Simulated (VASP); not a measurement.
Write the native input for VASP 6.6.1 that does the following.

| Quantity | Value |
| --- | --- |
| Task | single point |
| Functional | PBE |
| Potentials or basis | VASP PAW PBE potentials, release 64 (Rb_sv, Cl, F) |
| Cutoff | 520 eV |
| k mesh | 8 × 8 × 5 |
| Occupations | fermi-dirac, width 0.1 eV |
| Spin | no spin polarisation |
| Dipole correction | no |
| k mesh for the DOS | 12 × 12 × 8 |
| Occupations for the DOS | tetrahedron |
| Further INCAR settings | ALGO = Normal; EDIFF = 1e-07; NBANDS = 32 |

Crystal: RbClF.

```
Rb Cl F
1.0
     4.31241    0.00000    0.00000
     0.00000    4.31241    0.00000
     0.00000    0.00000    7.83044
Rb Cl F
2 2 2
Direct
  0.00000 0.50000 0.19500
  0.50000 0.00000 0.80500
  0.00000 0.50000 0.65000
  0.50000 0.00000 0.35000
  0.50000 0.50000 0.00000
  0.00000 0.00000 0.00000
```

One way to write it, as run:

POSCAR

```
RbClF
1.0
    4.3124140000      0.0000000000      0.0000000000
    0.0000000000      4.3124140000      0.0000000000
    0.0000000000      0.0000000000      7.8304370000
Rb Cl F
2 2 2
Direct
    0.0000000000      0.5000000000      0.1950000000
    0.5000000000      0.0000000000      0.8050000000
    0.0000000000      0.5000000000      0.6500000000
    0.5000000000      0.0000000000      0.3500000000
    0.5000000000      0.5000000000      0.0000000000
    0.0000000000      0.0000000000      0.0000000000
```

INCAR.step1

```
ALGO     = Normal         # electronic algorithm
EDIFF    = 1E-7           # SCF threshold, eV
ENCUT    = 520            # plane-wave cutoff, eV
GGA      = PE             # functional
ISIF     = 2              # what is computed and relaxed
ISMEAR   = -1             # smearing method
LASPH    = T              # aspherical terms in the spheres
LCHARG   = T              # write CHGCAR
LREAL    = F              # projectors in reciprocal space
LWAVE    = F              # write WAVECAR
NBANDS   = 32             # bands
NELM     = 60             # most SCF steps
PREC     = Accurate       # precision mode
SIGMA    = 0.1            # smearing width, eV
```

KPOINTS.step1

```
k-points
0
Gamma
  8 8 5
```

INCAR.step2

```
ALGO     = Normal         # electronic algorithm
EDIFF    = 1E-7           # SCF threshold, eV
ENCUT    = 520            # plane-wave cutoff, eV
GGA      = PE             # functional
ICHARG   = 11             # starting density
ISIF     = 2              # what is computed and relaxed
ISMEAR   = -5             # smearing method
LASPH    = T              # aspherical terms in the spheres
LCHARG   = F              # write CHGCAR
LORBIT   = 11             # projections on sites
LREAL    = F              # projectors in reciprocal space
LWAVE    = F              # write WAVECAR
NBANDS   = 32             # bands
NEDOS    = 1001           # points of the DOS
NELM     = 60             # most SCF steps
PREC     = Accurate       # precision mode
SIGMA    = 0.1            # smearing width, eV
```

KPOINTS.step2

```
k-points
0
Gamma
  12 12 8
```

Potentials or basis: VASP PAW PBE potentials, release 64 (Rb_sv, Cl, F).

The run is started by

```sh
$ cat potpaw_PBE.64/Rb_sv/POTCAR potpaw_PBE.64/Cl/POTCAR potpaw_PBE.64/F/POTCAR > POTCAR
$ cp INCAR.step1 INCAR
$ cp KPOINTS.step1 KPOINTS
$ mpirun -np 1 vasp_std > vasp.out
$ cp INCAR.step2 INCAR
$ cp KPOINTS.step2 KPOINTS
$ mpirun -np 1 vasp_std > vasp.out
```

It gave:

| Property | Result |
| --- | --- |
| Valence electrons inside the program's atomic spheres | Rb 7.33; Cl 4.98; F 6.02 |

Run time: 9.9 min on 1 thread of Intel(R) Xeon(R) Processor (Emerald Rapids), with other jobs on the host, peak memory 0.62 GiB.
